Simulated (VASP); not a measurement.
# Mo (Pm-3m) in VASP: single point with PBE

Aim: the single point of Mo with PBE.

Program: VASP 6.6.1. These are calculated values, not measurements. Logs are shortened: lines on timing, memory, paths and dates and some standing lists are left out, and cuts for length are marked.

### 1 The cell of the first run

Symmetry: Pm-3m, No. 221, cubic system. The conventional cell has a = 2.656 Å, b = 2.656 Å, c = 2.656 Å, α = 90.00°, β = 90.00°, γ = 90.00°. Within 3.5 Å of Mo (site symmetry m-3m) lie 6 Mo at 2.66 Å.

### 2 Single point, PBE (volume scaled by 1.06)

INCAR

```
PREC = Accurate
ENCUT = 520
EDIFF = 1E-7
ISMEAR = -1
SIGMA = 0.03
LREAL = F
LASPH = T
NELM = 80
ALGO = Normal
ISIF = 2
LWAVE = F
LCHARG = T
GGA = PE
LELF = T
LVHAR = T
NBANDS = 13
```

KPOINTS

```
regular mesh
0
Gamma
  12 12 12
```

POSCAR

```
Mo
1.0
    2.6559672451      0.0000000000      0.0000000000
    0.0000000000      2.6559672451      0.0000000000
    0.0000000000      0.0000000000      2.6559672451
Mo
1
Direct
    0.0000000000      0.0000000000      0.0000000000
```

Potentials or basis: VASP PAW PBE potentials, release 64 (Mo_sv).

Launch:

```console
cat potpaw_PBE.64/Mo_sv/POTCAR > POTCAR
mpirun -np 1 vasp_std > vasp.out
```

OUTCAR:

```text
PREC = Accurate
   ENCUT = 520
   EDIFF = 1E-7
   ISMEAR = -1
   LREAL = F
   LASPH = T
   NELM = 80
   ISIF = 2
   GGA = PE

 ion  position               nearest neighbor table
   1  0.000  0.000  0.000-

  LATTYP: Found a simple cubic cell.
 ALAT       =     2.6559672451

  Lattice vectors:

 A1 = (   2.6559672451,   0.0000000000,   0.0000000000)
 A2 = (   0.0000000000,   2.6559672451,   0.0000000000)
 A3 = (   0.0000000000,   0.0000000000,   2.6559672451)

Analysis of symmetry for initial positions (statically):
=====================================================================
 Subroutine PRICEL returns:
 Original cell was already a primitive cell.

 Routine SETGRP: Setting up the symmetry group for a
 simple cubic supercell.

 Subroutine GETGRP returns: Found 48 space group operations
 (whereof 48 operations were pure point group operations)
 out of a pool of 48 trial point group operations.

The static configuration has the point symmetry O_h .

Analysis of symmetry for dynamics (positions and initial velocities):
=====================================================================
 Subroutine PRICEL returns:
 Original cell was already a primitive cell.

 Routine SETGRP: Setting up the symmetry group for a
 simple cubic supercell.

 Subroutine GETGRP returns: Found 48 space group operations
 (whereof 48 operations were pure point group operations)
 out of a pool of 48 trial point group operations.

The dynamic configuration has the point symmetry O_h .

 Subroutine INISYM returns: Found 48 space group operations
 (whereof 48 operations are pure point group operations),
 and found     1 'primitive' translations

----------------------------------------------------------------------------------------

                                     Primitive cell

  volume of cell :      18.7356

  direct lattice vectors                    reciprocal lattice vectors
     2.655967245  0.000000000  0.000000000     0.376510667  0.000000000  0.000000000
     0.000000000  2.655967245  0.000000000     0.000000000  0.376510667  0.000000000
     0.000000000  0.000000000  2.655967245     0.000000000  0.000000000  0.376510667

  length of vectors
     2.655967245  2.655967245  2.655967245     0.376510667  0.376510667  0.376510667

  position of ions in fractional coordinates (direct lattice)
     0.000000000  0.000000000  0.000000000

  ion indices of the primitive-cell ions
   primitive index   ion index
                 1           1

----------------------------------------------------------------------------------------

 KPOINTS: regular mesh

Automatic generation of k-mesh.
 Grid dimensions read from file:
 generate k-points for:   12   12   12

 Generating k-lattice:

  Cartesian coordinates                     Fractional coordinates (reciprocal lattice)
     0.031375889  0.000000000  0.000000000     0.083333333  0.000000000  0.000000000
     0.000000000  0.031375889  0.000000000     0.000000000  0.083333333  0.000000000
     0.000000000  0.000000000  0.031375889     0.000000000  0.000000000  0.083333333

  Length of vectors
     0.031375889  0.031375889  0.031375889

  Shift w.r.t. Gamma in fractional coordinates (k-lattice)
     0.000000000  0.000000000  0.000000000

 Subroutine IBZKPT returns following result:
 ===========================================

 Found     84 irreducible k-points:

 Following reciprocal coordinates:
            Coordinates               Weight
  0.000000  0.000000  0.000000      1.000000
  0.083333  0.000000  0.000000      6.000000
  0.166667  0.000000  0.000000      6.000000
  0.250000  0.000000  0.000000      6.000000
  0.333333  0.000000  0.000000      6.000000
  0.416667  0.000000  0.000000      6.000000
[... 16 lines left out ...]
  0.333333  0.333333  0.000000     12.000000
  0.416667  0.333333  0.000000     24.000000
 [... further k-points ...]
   k-points           NKPTS =     84   k-points in BZ     NKDIM =     84   number of bands    NBANDS=     13
   number of dos      NEDOS =    301   number of ions     NIONS =      1
   total plane-waves  NPLWV =   8000
   dimension x,y,z NGX =    20 NGY =   20 NGZ =   20
   dimension x,y,z NGXF=    40 NGYF=   40 NGZF=   40
   ions per type =               1
   NGX,Y,Z   is equivalent  to a cutoff of  12.52, 12.52, 12.52 a.u.
   NGXF,Y,Z  is equivalent  to a cutoff of  25.04, 25.04, 25.04 a.u.
 SYSTEM =  unknown system
   PREC   = accura    normal or accurate (medium, high low for compatibility)
   ISTART =      0    job   : 0-new  1-cont  2-samecut
   ICHARG =      2    charge: 1-file 2-atom 10-const
   ISPIN  =      1    spin polarized calculation?
   LNONCOLLINEAR =      F non collinear calculations
   LSORBIT =      F    spin-orbit coupling
   LASPH  =      T    aspherical Exc in radial PAW
   ENCUT  =  520.0 eV  38.22 Ry    6.18 a.u.   4.94  4.94  4.94*2*pi/ulx,y,z
   NELM   =     80;   NELMIN=  2; NELMDL= -5     # of ELM steps
   EDIFF  = 0.1E-06   stopping-criterion for ELM
   LREAL  =      F    real-space projection
   EDIFFG = 0.1E-05   stopping-criterion for IOM
   NSW    =      0    number of steps for IOM
   IBRION =     -1    ionic relax: 0-MD 1-quasi-New 2-CG
   NFREE  =      0    steps in history (QN), initial steepest desc. (CG)
   ISIF   =      2    stress and relaxation
   ISYM   =      2    0-nonsym 1-usesym 2-fastsym
   POTIM  = 0.5000    time-step for ionic-motion
   TEBEG  =    0.0;   TEEND  =   0.0 temperature during run
   PSTRESS=    0.0 pullay stress
   NELECT =      14.0000    total number of electrons
   NUPDOWN=      -1.0000    fix difference up-down
   EMIN   =  10.00;   EMAX   =-10.00  energy-range for DOS
   EFERMI =   0.00;   METHOD = LEGACY
   ISMEAR =    -1;   SIGMA  =   0.03  broadening in eV -4-tet -1-fermi 0-gaus
   EFERMI_NEDOS =   21; number of points for ismear=-14 and -15
   IALGO  =     38    algorithm
   IMIX   =      4    mixing-type and parameters
     AMIX     =   0.40;   BMIX     =  1.00
     AMIX_MAG =   1.60;   BMIX_MAG =  1.00
  volume/ion in A,a.u.               =      18.74       126.43
  Fermi-wavevector in a.u.,A,eV,Ry     =   1.485576  2.807331 30.027177  2.206935
  Thomas-Fermi vector in A             =   2.598970
   LORBIT       =      0    0 simple, 1 ext, 2 COOP (PROOUT), +10 PAW based schemes
   GGA     = PE    functional components
   LHFCALC =     F    Hartree Fock is set to
   AEXX    =    0.0000 exact exchange contribution
   IVDW    =     0    specifies the selected vdW correction
   LEPSILON=     F    determine dielectric tensor
   LRPA    =     F    only Hartree local field effects (RPA)
 non-spin polarized calculation
  energy-cutoff  :      520.00
  volume of cell :       18.74
 maximum number of plane-waves:       518
 NGX is ok and might be reduce to    20
   NGX =  9   NGY =  9   NGZ =  9

 number of electron      14.0000008 magnetization

 Free energy of the ion-electron system (eV)
  ---------------------------------------------------
  ext. energy  EPLUGINS =         0.00000000
  ---------------------------------------------------
  free energy    TOTEN  =        -9.75828215 eV

  energy without entropy =       -9.75478872  energy(sigma->0) =       -9.75653544

 E-fermi :   9.7395     XC(G=0): -12.2559

 val. band max:        9.7280187598   @ k =   0.3333   0.3333   0.1667
 cond. band min:       9.7622150055   @ k =   0.4167   0.3333   0.1667
 fundamental gap:      0.0341962458
 Fermi energy:         9.7395224835

 k-point     1 :       0.0000    0.0000    0.0000
  band No.  band energies     occupation
      1     -51.3151      2.00000
      2     -24.7175      2.00000
      3     -24.7175      2.00000
      4     -24.7175      2.00000
      5       3.5354      2.00000
      6       5.9488      2.00000
      7       5.9488      2.00000
      8      13.2783      0.00000
      9      13.2783      0.00000
     10      13.2783      0.00000
     11      24.7420      0.00000
     12      24.7420      0.00000
     13      24.7420      0.00000

 k-point     2 :       0.0833    0.0000    0.0000
  band No.  band energies     occupation
      1     -51.3049      2.00000
      2     -24.8045      2.00000
      3     -24.7102      2.00000
      4     -24.7102      2.00000
      5       3.7329      2.00000
      6       5.9980      2.00000
      7       6.1625      2.00000
      8      13.0206      0.00000
      9      13.0206      0.00000
     10      13.2972      0.00000
     11      23.7228      0.00000
     12      25.1360      0.00000
     13      25.1360      0.00000

 k-point     3 :       0.1667    0.0000    0.0000
  band No.  band energies     occupation
      1     -51.2768      2.00000
      2     -25.0378      2.00000
      3     -24.6900      2.00000
      4     -24.6900      2.00000
      5       4.2497      2.00000
      6       6.1357      2.00000
      7       6.8066      2.00000
      8      12.3848      0.00000
      9      12.3848      0.00000
     10      13.3492      0.00000
     11      21.7968      0.00000
     12      26.1580      0.00000
     13      26.1580      0.00000
[... 305 lines left out ...]
 k-point    23 :       0.3333    0.3333    0.0000
  band No.  band energies     occupation
      1     -51.0862      2.00000
      2     -25.5407      2.00000
      3     -25.5180      2.00000
      4     -24.5545      2.00000
      5       6.1286      2.00000
      6       7.1180      2.00000
      7      10.7835      0.00000
      8      11.2841      0.00000
      9      11.4801      0.00000
     10      11.9022      0.00000
     11      19.2929      0.00000
     12      23.0386      0.00000
     13      26.5363      0.00000

 k-point    24 :       0.4167    0.3333    0.0000
  band No.  band energies     occupation
      1     -51.0582      2.00000
      2     -25.7358      2.00000
      3     -25.5001      2.00000
      4     -24.5349      2.00000
      5       5.7974      2.00000
      6       7.2797      2.00000
      7      10.9614      0.00000
      8      11.3394      0.00000
      9      11.4914      0.00000
     10      13.3670      0.00000
     11      18.1611      0.00000
     12      23.6782      0.00000
     13      25.8801      0.00000

 [... further k-points ...]
[... 5 lines left out ...]
  --------------------------------------------------------------------------------------
  -------------------------------------------------------------------------------------
  Total       -1.1279595     -1.1279595     -1.1279595      0.0000000     -0.0000000      0.0000000
  in kB      -96.4574910    -96.4574910    -96.4574910      0.0000000     -0.0000000      0.0000000
  external PRESSURE =     -96.4574910 kB  Pullay stress =       0.0000000 kB

 VOLUME and BASIS-vectors are now :
 -----------------------------------------------------------------------------
  energy-cutoff  :      520.00
  volume of cell :       18.74
      direct lattice vectors                 reciprocal lattice vectors
     2.655967245  0.000000000  0.000000000     0.376510667  0.000000000  0.000000000
     0.000000000  2.655967245  0.000000000     0.000000000  0.376510667  0.000000000
     0.000000000  0.000000000  2.655967245     0.000000000  0.000000000  0.376510667

 POSITION                                       TOTAL-FORCE (eV/Angst)
 -----------------------------------------------------------------------------------
      0.00000      0.00000      0.00000         0.000000      0.000000      0.000000
 -----------------------------------------------------------------------------------
    total drift:                               -0.000000      0.000000      0.000000

  FREE ENERGIE OF THE ION-ELECTRON SYSTEM (eV)
  ---------------------------------------------------
  free  energy   TOTEN  =        -9.7582821549 eV

  energy  without entropy=       -9.7547887165  energy(sigma->0) =       -9.75653544
```

Run time: 20 s. Hardware: 1 thread of Intel Xeon 8259CL, shared host; peak memory 0.13 GiB.

Results:

```yaml
Free_energy: -9.7583 eV
Pressure: -9.6 GPa
Band_gap_on_the_k_mesh: zero (band 7 reaches 11.05 eV, above the bottom of band 8 at 9.09 eV)
```
